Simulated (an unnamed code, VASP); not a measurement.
**Fe: VASP beside the unnamed code**

```xyz
1
Lattice="-1.3498 1.3498 1.3498 1.3498 -1.3498 1.3498 1.3498 1.3498 -1.3498" Properties=species:S:1:pos:R:3 pbc="T T T"
Fe    0.0000    0.0000    0.0000
```

Alike in both runs: task single point; functional LDA; k mesh 27 × 27 × 27; occupations fermi-dirac, width 0.1 eV; no spin polarisation.

|  | VASP | unnamed code |
| --- | --- | --- |
| version | VASP 6.6.1 | unnamed code |
| potentials or method | VASP PAW LDA potentials, release 64 (Fe), cutoff 520 eV | plane waves (420 eV) with PAW, scalar-relativistic |
| valence electrons in the cell | 8 | 16 |

VASP gave:

| Property | Result |
| --- | --- |
| pressure (GPa) | -0.2 |

Question: What did the unnamed code give for the same quantities?

Answer: Pressure (GPa): 0.1.

LDA's correlation is that of Perdew and Zunger in VASP and of Perdew and Wang (1992) in the unnamed code. VASP's potentials hold 8 valence electrons a cell and the unnamed code's 16, so a difference there can come from the potentials and not from the codes.
